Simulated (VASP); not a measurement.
# S (P3_121) in VASP: further runs

S is run at these levels: r2SCAN; tasks: single point, relaxation of cell and atoms.

All numbers are computed with VASP 6.6.1; they aren't measurements. Logs are shortened: lines on timing, memory, paths and dates and some standing lists are left out, and cuts for length are marked.

**1. The cell of the first run**

The structure is trigonal, space group P3_121 (No. 152). Conventional cell: a = 4.651 Å, b = 4.651 Å, c = 4.393 Å, α = 90.00°, β = 90.00°, γ = 120.00°. Within 2.7 Å of S (site symmetry 2) lie 2 S at 2.07 Å.

**2. Single point, r2SCAN**

File POSCAR:

```
S
1.0
    4.6507131756     -0.0000003384      0.0000000000
   -2.3253562947      4.0276359250      0.0000000000
    0.0000000000      0.0000000000      4.3933948508
S
3
Direct
    0.1812898750      0.0000000000      0.3333333333
    0.0000000000      0.1812898750      0.6666666667
    0.8187101250      0.8187101250      1.0000000000
```

File INCAR.step1:

```
PREC = Accurate
ENCUT = 520
ISMEAR = -1
SIGMA = 0.1
LREAL = False
LASPH = True
NELM = 60
NBANDS = 16
GGA = PE
ALGO = Normal
EDIFF = 1E-4
LWAVE = True
LCHARG = False
```

File INCAR.step2:

```
PREC = Accurate
ENCUT = 520
EDIFF = 1E-7
ISMEAR = -1
SIGMA = 0.1
LREAL = False
LASPH = True
NELM = 60
ALGO = Normal
ISIF = 2
LWAVE = False
LCHARG = True
METAGGA = R2SCAN
LMIXTAU = True
LELF = True
LVHAR = True
NBANDS = 16
ISTART = 1
```

File KPOINTS:

```
Automatic mesh
0
Gamma
  7 7 6
```

Potentials or basis: VASP PAW PBE potentials, release 64 (S).

On the command line:

```
cat potpaw_PBE.64/S/POTCAR > POTCAR
cp INCAR.step1 INCAR
mpirun -np 1 vasp_std > vasp.out
cp INCAR.step2 INCAR
mpirun -np 1 vasp_std > vasp.out
```

OUTCAR:

```text
PREC = Accurate
   ENCUT = 520
   EDIFF = 1E-7
   ISMEAR = -1
   LREAL = False
   LASPH = True
   NELM = 60
   ISIF = 2
   METAGGA = R2SCAN
   ISTART = 1

 ion  position               nearest neighbor table
   1  0.181  0.000  0.333-   3 2.07   2 2.07
   2  0.000  0.181  0.667-   3 2.07   1 2.07
   3  0.819  0.819  0.000-   2 2.07   1 2.07

  LATTYP: Found a hexagonal cell.
 ALAT       =     4.6507131756
 C/A-ratio  =     0.9446712117

  Lattice vectors:

 A1 = (   4.6507131756,  -0.0000003384,   0.0000000000)
 A2 = (  -2.3253562947,   4.0276359250,   0.0000000000)
 A3 = (   0.0000000000,   0.0000000000,   4.3933948508)

Analysis of symmetry for initial positions (statically):
=====================================================================
 Subroutine PRICEL returns:
 Original cell was already a primitive cell.

 Routine SETGRP: Setting up the symmetry group for a
 hexagonal supercell.

 Subroutine GETGRP returns: Found  6 space group operations
 (whereof  2 operations were pure point group operations)
 out of a pool of 24 trial point group operations.

The static configuration has the point symmetry C_2 .
 The point group associated with its full space group is D_3 .

Analysis of symmetry for dynamics (positions and initial velocities):
=====================================================================
 Subroutine PRICEL returns:
 Original cell was already a primitive cell.

 Routine SETGRP: Setting up the symmetry group for a
 hexagonal supercell.

 Subroutine GETGRP returns: Found  6 space group operations
 (whereof  2 operations were pure point group operations)
 out of a pool of 24 trial point group operations.

The dynamic configuration has the point symmetry C_2 .
 The point group associated with its full space group is D_3 .

 Subroutine INISYM returns: Found  6 space group operations
 (whereof  2 operations are pure point group operations),
 and found     1 'primitive' translations

----------------------------------------------------------------------------------------

                                     Primitive cell

  volume of cell :      82.2943

  direct lattice vectors                    reciprocal lattice vectors
     4.650713176 -0.000000338  0.000000000     0.215020795  0.124142293  0.000000000
    -2.325356295  4.027635925  0.000000000     0.000000018  0.248284617  0.000000000
     0.000000000  0.000000000  4.393394851     0.000000000  0.000000000  0.227614415

[... 85 lines left out ...]
   EDIFF  = 0.1E-06   stopping-criterion for ELM
   LREAL  =      F    real-space projection
   EDIFFG = 0.1E-05   stopping-criterion for IOM
   NSW    =      0    number of steps for IOM
   IBRION =     -1    ionic relax: 0-MD 1-quasi-New 2-CG
   NFREE  =      0    steps in history (QN), initial steepest desc. (CG)
   ISIF   =      2    stress and relaxation
   ISYM   =      2    0-nonsym 1-usesym 2-fastsym
   POTIM  = 0.5000    time-step for ionic-motion
   TEBEG  =    0.0;   TEEND  =   0.0 temperature during run
   PSTRESS=    0.0 pullay stress
   NELECT =      18.0000    total number of electrons
   NUPDOWN=      -1.0000    fix difference up-down
   EMIN   =  10.00;   EMAX   =-10.00  energy-range for DOS
   EFERMI =   0.00;   METHOD = LEGACY
   ISMEAR =    -1;   SIGMA  =   0.10  broadening in eV -4-tet -1-fermi 0-gaus
   EFERMI_NEDOS =   21; number of points for ismear=-14 and -15
   IALGO  =     38    algorithm
   IMIX   =      4    mixing-type and parameters
     AMIX     =   0.40;   BMIX     =  1.00
     AMIX_MAG =   1.60;   BMIX_MAG =  1.00
  volume/ion in A,a.u.               =      27.43       185.12
  Fermi-wavevector in a.u.,A,eV,Ry     =   0.986376  1.863980 13.237610  0.972937
  Thomas-Fermi vector in A             =   2.117752
   LORBIT       =      0    0 simple, 1 ext, 2 COOP (PROOUT), +10 PAW based schemes
   METAGGA = R2SCAN    functional components
   LHFCALC =     F    Hartree Fock is set to
   AEXX    =    0.0000 exact exchange contribution
   IVDW    =     0    specifies the selected vdW correction
   LEPSILON=     F    determine dielectric tensor
   LRPA    =     F    only Hartree local field effects (RPA)
 non-spin polarized calculation
  energy-cutoff  :      520.00
  volume of cell :       82.29
 maximum number of plane-waves:      2248
 NGX is ok and might be reduce to    36

 number of electron      17.9999998 magnetization

 Free energy of the ion-electron system (eV)
  ---------------------------------------------------
  ext. energy  EPLUGINS =         0.00000000
  ---------------------------------------------------
  free energy    TOTEN  =       -23.96951863 eV

  energy without entropy =      -23.96951720  energy(sigma->0) =      -23.96951791

 E-fermi :   2.5681     XC(G=0):  -8.3679

 val. band max:        1.2811141846   @ k =   0.4286  -0.0000   0.5000
 cond. band min:       3.8059232533   @ k =   0.0000   0.0000   0.5000
 fundamental gap:      2.5248090688
 Fermi energy:         2.5681303212

 k-point     1 :       0.0000    0.0000    0.0000
  band No.  band energies     occupation
      1     -15.8202      2.00000
      2     -10.4251      2.00000
      3     -10.4251      2.00000
      4      -3.3974      2.00000
      5      -3.3974      2.00000
      6      -2.3389      2.00000
[... 433 lines left out ...]
      3      -8.1019      2.00000
      4      -4.7091      2.00000
      5      -3.6613      2.00000
      6      -2.5055      2.00000
[... 8 lines left out ...]
     15       9.8544      0.00000
     16      10.6976      0.00000

 [... further k-points ...]

------------------------ aborting loop because EDIFF is reached ----------------------------------------

  FORCE on cell =-STRESS in cart. coord.  units (eV):
  Direction    XX          YY          ZZ          XY          YZ          ZX
  --------------------------------------------------------------------------------------
  -------------------------------------------------------------------------------------
  Total       -0.1676238     -0.1676238     -0.3377387     -0.0000000     -0.0000000      0.0000000
  in kB       -3.2634457     -3.2634457     -6.5753878     -0.0000000     -0.0000000      0.0000000
  external PRESSURE =      -4.3674264 kB  Pullay stress =       0.0000000 kB

 VOLUME and BASIS-vectors are now :
 -----------------------------------------------------------------------------
  energy-cutoff  :      520.00
  volume of cell :       82.29
      direct lattice vectors                 reciprocal lattice vectors
     4.650713176 -0.000000338  0.000000000     0.215020795  0.124142293  0.000000000
    -2.325356295  4.027635925  0.000000000     0.000000018  0.248284617  0.000000000
     0.000000000  0.000000000  4.393394851     0.000000000  0.000000000  0.227614415

 POSITION                                       TOTAL-FORCE (eV/Angst)
 -----------------------------------------------------------------------------------
      0.84313     -0.00000      1.46446        -0.121943      0.000000     -0.000000
     -0.42156      0.73017      2.92893         0.060972     -0.105606      0.000000
      1.90379      3.29747      0.00000         0.060972      0.105606      0.000000
 -----------------------------------------------------------------------------------
    total drift:                                0.000001      0.000001      0.000000

  FREE ENERGIE OF THE ION-ELECTRON SYSTEM (eV)
  ---------------------------------------------------
  free  energy   TOTEN  =       -23.9695186251 eV

  energy  without entropy=      -23.9695172026  energy(sigma->0) =      -23.96951791
```

OUTCAR.step1:

```text
PREC = Accurate
   ENCUT = 520
   ISMEAR = -1
   LREAL = False
   LASPH = True
   NELM = 60
[... 682 lines left out ...]
      0.84313     -0.00000      1.46446         0.083460     -0.000000      0.000000
     -0.42156      0.73017      2.92893        -0.041730      0.072279      0.000000
      1.90379      3.29747      0.00000        -0.041730     -0.072279      0.000000
 -----------------------------------------------------------------------------------
    total drift:                                0.000000     -0.000000     -0.000000

  FREE ENERGIE OF THE ION-ELECTRON SYSTEM (eV)
  ---------------------------------------------------
  free  energy   TOTEN  =       -12.2539039183 eV

  energy  without entropy=      -12.2538991711  energy(sigma->0) =      -12.25390154
```

Run time: 64 s. Hardware: 1 thread of Intel Xeon 6975P-C (Granite Rapids), shared host; peak memory 0.22 GiB.

Results:

- Free energy: -23.9695 eV
- Pressure: -0.4 GPa
- Largest force: 0.122 eV/Å
- Band gap on the k mesh: 2.52 eV (least direct gap 2.71 eV)

Forces in eV/Å, atoms in the order of the input:
```
S   -0.122  0.000  0.000
S    0.061 -0.106  0.000
S    0.061  0.106  0.000
```

Levels at points of the mesh, in eV from the valence-band top:
```
           k point  band 6  band 7  band 8  band 9  band 10  band 11  band 12  band 13
(0.00, 0.00, 0.00)   -3.62   -2.50   -2.50   -0.29     3.80     3.80     3.85     6.66
(0.00, 0.00, 0.50)   -4.15   -1.19   -1.19   -0.75     2.52     2.74     2.74     7.63
```

Caveat: the PAW data sets were made with another functional, which shifts forces and pressure a little. A k mesh can miss the band edges.

**3. Relaxation of cell and atoms, r2SCAN**

This run uses another cell than the first one, of 20.49 Å³/atom.

File POSCAR:

```
S
1.0
    3.9670250000      0.0000000000      0.0000000000
   -1.9835120000      3.4355450000      0.0000000000
    0.0000000000      0.0000000000      4.5113370000
S
3
Direct
    0.2180000000      0.0000000000      0.3333000000
    0.0000000000      0.2180000000      0.6666300000
    0.7820000000      0.7820000000      0.9999700000
```

File INCAR.step1:

```
PREC     = Accurate       # precision mode
ENCUT    = 600            # plane-wave cutoff, eV
ISMEAR   = -1             # smearing method
SIGMA    = 0.1            # smearing width, eV
LREAL    = False          # projectors in reciprocal space
LASPH    = True           # aspherical terms in the spheres
NELM     = 60             # most SCF steps
GGA      = PE             # functional
ALGO     = Normal         # electronic algorithm
EDIFF    = 1E-4           # SCF threshold, eV
LWAVE    = True           # write WAVECAR
LCHARG   = False          # write CHGCAR
```

File INCAR.step2:

```
PREC     = Accurate       # precision mode
ENCUT    = 600            # plane-wave cutoff, eV
EDIFF    = 1E-6           # SCF threshold, eV
ISMEAR   = -1             # smearing method
SIGMA    = 0.1            # smearing width, eV
LREAL    = False          # projectors in reciprocal space
LASPH    = True           # aspherical terms in the spheres
NELM     = 60             # most SCF steps
ALGO     = Normal         # electronic algorithm
ISIF     = 3              # what is computed and relaxed
LWAVE    = False          # write WAVECAR
LCHARG   = False          # write CHGCAR
METAGGA  = R2SCAN         # meta-GGA
LMIXTAU  = True         
IBRION   = 2              # ionic algorithm
NSW      = 80             # ionic steps
EDIFFG   = -0.01          # ionic threshold
ISTART   = 1
```

File KPOINTS:

```
regular mesh
0
Gamma
  7 7 6
```

Potentials or basis: VASP PAW PBE potentials, release 64 (S).

On the command line:

```
cat potpaw_PBE.64/S/POTCAR > POTCAR
cp INCAR.step1 INCAR
mpirun -np 1 vasp_std > vasp.out
cp INCAR.step2 INCAR
mpirun -np 1 vasp_std > vasp.out
```

OUTCAR:

```text
PREC = Accurate
   ENCUT = 600
   EDIFF = 1E-6
   ISMEAR = -1
   LREAL = False
   LASPH = True
   NELM = 60
   ISIF = 3
   METAGGA = R2SCAN
   IBRION = 2
   NSW = 80
   EDIFFG = -0.01
   ISTART = 1

 ion  position               nearest neighbor table
   1  0.218  0.000  0.333-   2 2.12   3 2.12
   2  0.000  0.218  0.667-   1 2.12   3 2.12
   3  0.782  0.782  1.000-   1 2.12   2 2.12

  LATTYP: Found a hexagonal cell.
 ALAT       =     3.9670250000
 C/A-ratio  =     1.1372091177

  Lattice vectors:

 A1 = (   3.9670250000,   0.0000000000,   0.0000000000)
 A2 = (  -1.9835120000,   3.4355450000,   0.0000000000)
 A3 = (   0.0000000000,   0.0000000000,   4.5113370000)

Analysis of symmetry for initial positions (statically):
[... 385 lines left out ...]
      3     -10.3513      2.00000
      4      -3.3210      2.00000
      5      -3.3209      2.00000
      6      -2.2738      2.00000
      7      -1.1493      2.00000
      8      -1.1488      2.00000
      9       1.0856      2.00000
     10       5.2089      0.00000
     11       5.2097      0.00000
     12       5.2490      0.00000
     13       8.0606      0.00000
[... 354 lines left out ...]
  band No.  band energies     occupation
      1     -15.5403      2.00000
      2     -11.7939      2.00000
      3      -9.1056      2.00000
      4      -3.9072      2.00000
      5      -3.8073      2.00000
      6      -1.9560      2.00000
      7      -1.1145      2.00000
      8      -0.3813      2.00000
      9       0.8685      2.00000
     10       4.6987      0.00000
     11       5.2508      0.00000
     12       5.7646      0.00000
     13       8.7090      0.00000

 [... further k-points ...]

------------------------ aborting loop because EDIFF is reached ----------------------------------------

  FORCE on cell =-STRESS in cart. coord.  units (eV):
  Direction    XX          YY          ZZ          XY          YZ          ZX
  --------------------------------------------------------------------------------------
  -------------------------------------------------------------------------------------
  Total        0.0207930      0.0221133      0.0204855      0.0000000     -0.0023274     -0.0000000
  in kB        0.4096430      0.4356549      0.4035858      0.0000001     -0.0458515     -0.0000000
  external PRESSURE =       0.4162946 kB  Pullay stress =       0.0000000 kB
[... 18 lines left out ...]
  FREE ENERGIE OF THE ION-ELECTRON SYSTEM (eV)
  ---------------------------------------------------
  free  energy   TOTEN  =       -23.9653348093 eV

  energy  without entropy=      -23.9653334308  energy(sigma->0) =      -23.96533412

 reached required accuracy - stopping structural energy minimisation
```

OUTCAR.step1:

```text
PREC = Accurate
   ENCUT = 600
   ISMEAR = -1
   LREAL = False
   LASPH = True
   NELM = 60
[... 609 lines left out ...]
      0.86481      0.00000      1.50363        -0.549082      0.000000      0.000000
     -0.43241      0.74895      3.00739         0.274541     -0.475516      0.000213
      1.55111      2.68660      4.51120         0.274541      0.475516     -0.000213
 -----------------------------------------------------------------------------------
    total drift:                                0.000010     -0.000001     -0.000000

  FREE ENERGIE OF THE ION-ELECTRON SYSTEM (eV)
  ---------------------------------------------------
  free  energy   TOTEN  =       -11.9282308851 eV

  energy  without entropy=      -11.9281070922  energy(sigma->0) =      -11.92816899
```

OSZICAR.step1:

```text
N       E                     dE             d eps       ncg     rms          rms(c)
DAV:   1     0.921550170545E+02    0.92155E+02   -0.85535E+03  2288   0.133E+03
DAV:   2    -0.602762298894E+01   -0.98183E+02   -0.93973E+02  3178   0.204E+02
DAV:   3    -0.119229655203E+02   -0.58953E+01   -0.58485E+01  2968   0.559E+01
DAV:   4    -0.119996727597E+02   -0.76707E-01   -0.76643E-01  2723   0.785E+00
DAV:   5    -0.120013484124E+02   -0.16757E-02   -0.16755E-02  3076   0.109E+00    0.184E+01
DAV:   6    -0.119465287455E+02    0.54820E-01   -0.38174E-02  2823   0.136E+00    0.114E+01
DAV:   7    -0.119289049409E+02    0.17624E-01   -0.72119E-02  2653   0.189E+00    0.269E-01
DAV:   8    -0.119281405668E+02    0.76437E-03   -0.53537E-03  2548   0.600E-01    0.141E-01
DAV:   9    -0.119282308851E+02   -0.90318E-04   -0.44320E-04  2983   0.147E-01
   1 F= -.11928231E+02 E0= -.11928169E+02  d E =-.123793E-03
```

Wall time 54 min (1 thread of Intel Xeon 6975P-C (Granite Rapids), shared host); peak memory 0.24 GiB.

What came out:

```
Free energy                           : -23.9653 eV
Relaxed volume                        : 27.11 Å³/atom
Relaxed cell                          : a = 4.629 Å, b = 4.629 Å, c = 4.383 Å, α = 90.00°, β = 90.00°, γ = 120.00°
Space group after relaxing (to 0.1 Å) : P3_121 (No. 152)
Energy gained by relaxing             : 92.3 meV/atom
Ionic steps                           : 25
Pressure after relaxing               : 0.0 GPa
Largest force after relaxing          : 0.004 eV/Å
Band gap on the k mesh                : 2.52 eV (least direct gap 2.71 eV)
```

Forces on the atoms (eV/Å):
```
S    0.003  0.000  0.000
S   -0.002  0.003 -0.001
S   -0.002 -0.003  0.001
```

Step by step:
```
step  energy change (eV)  largest force (eV/Å)  pressure (GPa)  volume (Å³)
   1              0.0000                0.8488            0.74        61.48
   2             -0.0821                0.0621            3.37        62.33
   3             -0.0882                0.2567            4.40        62.61
   4             -0.1383                0.2506            3.14        64.94
   5             -0.2138                0.2850            0.61        72.24
   6             -0.2205                0.3049           -0.03        75.20
   7             -0.2520                0.0464           -0.30        76.21
   8             -0.2667                0.2638           -0.61        77.42
   9             -0.2693                0.0843            0.93        76.90
  10             -0.2711                0.0552            0.32        77.11
  11             -0.2722                0.0321            0.30        77.49
  12             -0.2743                0.0387            0.27        78.66
  13             -0.2733                0.1909            0.25        81.02
  14             -0.2748                0.0976            0.26        79.53
  15             -0.2755                0.0429            0.06        80.02
  16             -0.2758                0.0189           -0.17        80.58
  17             -0.2764                0.0193           -0.12        80.76
  18             -0.2770                0.0196            0.02        81.22
  19             -0.2770                0.0183            0.01        81.20
  20             -0.2768                0.0192           -0.05        80.98
  21             -0.2770                0.0193            0.01        81.19
  22             -0.2770                0.0065            0.05        81.22
  23             -0.2770                0.0118            0.08        81.26
  24             -0.2770                0.0062            0.06        81.25
  25             -0.2770                0.0040            0.04        81.32
```

Final structure:
```
CELL_PARAMETERS angstrom
4.62864 0.00000 0.00000
-2.31432 4.00849 0.00008
0.00000 0.00009 4.38317
ATOMIC_POSITIONS crystal
S 0.18145 0.00000 0.33330
S 0.00000 0.18144 0.66664
S 0.81855 0.81856 0.99996
```

Levels at points of the mesh, in eV from the valence-band top:
```tsv
k point	band 6	band 7	band 8	band 9	band 10	band 11	band 12	band 13
(0.00, 0.00, 0.00)	-3.67	-2.54	-2.54	-0.31	3.81	3.81	3.85	6.67
(0.00, 0.00, 0.50)	-4.19	-1.22	-1.22	-0.78	2.52	2.73	2.73	7.59
```

Caveat: the volume moved by over 15 % at a fixed basis, so the end points are rough; the PAW data sets were made with another functional, which shifts forces and pressure a little. A k mesh can miss the band edges.
